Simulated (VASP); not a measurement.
Here is a VASP 6.6.1 calculation.

File POSCAR:

```
InGaAs2
1.0
    8.3159040000      0.0000000000      0.0000000000
    0.0000000000      8.3159040000      0.0000000000
    0.0000000000      0.0000000000      5.9163220000
Ga As In
4 8 4
Direct
   -0.0009780055      0.0002629900     -0.0042823903
   -0.0029996739      0.5005737199     -0.0023031201
    0.4983469025      0.0005698719     -0.0004426737
    0.5009725942      0.5019726057     -0.0008819669
   -0.0042038725      0.2477270060      0.2283832760
    0.2475606982      0.0013512662      0.7691802441
   -0.0021046419      0.7500473791      0.2342536461
    0.2502121237      0.5012177870      0.7672312291
    0.5011948190      0.2535148313      0.2303645745
    0.7506741300      0.0041638287      0.7694101166
    0.4986908218      0.7511434716      0.2307837538
    0.7554633868      0.4968615559      0.7717997770
    0.2515803453      0.2507865651      0.5021462659
    0.2521906217      0.7503625583      0.4989851803
    0.7488561677      0.2474400859      0.5023599121
    0.7504058488      0.7462779753      0.5010278345
```

The input INCAR.step1:

```
  PREC = Accurate
  ENCUT = 520
  ISMEAR = -1
  SIGMA = 0.052
  LREAL = Auto
  LASPH = True
  NELM = 80
  NBANDS = 86
  GGA = PE
  ALGO = Normal
  EDIFF = 1E-4
  LWAVE = True
  LCHARG = False
```

INCAR.step2

```
  PREC = Accurate
  ENCUT = 520
  EDIFF = 1E-7
  ISMEAR = -1
  SIGMA = 0.052
  LREAL = Auto
  LASPH = True
  NELM = 80
  ALGO = Normal
  ISIF = 2
  LWAVE = False
  LCHARG = False
  METAGGA = R2SCAN
  LMIXTAU = True
  NBANDS = 86
  ISTART = 1
```

File KPOINTS:

```
Automatic mesh
0
Gamma
  2 2 2
```

Potentials or basis: VASP PAW PBE potentials, release 64 (Ga_d, As, In_d).

The run is started by

```sh
$ cat potpaw_PBE.64/Ga_d/POTCAR potpaw_PBE.64/As/POTCAR potpaw_PBE.64/In_d/POTCAR > POTCAR
$ cp INCAR.step1 INCAR
$ mpirun -np 1 vasp_std > vasp.out
$ cp INCAR.step2 INCAR
$ mpirun -np 1 vasp_std > vasp.out
```

(1) Predict the pressure.

(2) Predict the band gap on the k mesh.

Results:

(1) 0.0 GPa.

(2) 0.27 eV.

Caveat: the k points lie up to 0.53 Å⁻¹ apart; the atoms stand as in a frame of molecular dynamics; the PAW data sets were made with another functional, which shifts forces and pressure a little; spin-orbit coupling is left out, which moves the levels of the heavy elements.

Cost: the r2SCAN single point behind this (16 atoms in its input) took 19 min on one MPI rank of Intel Xeon Platinum 8488C (Sapphire Rapids). The host was shared with other jobs, which can slow a run.
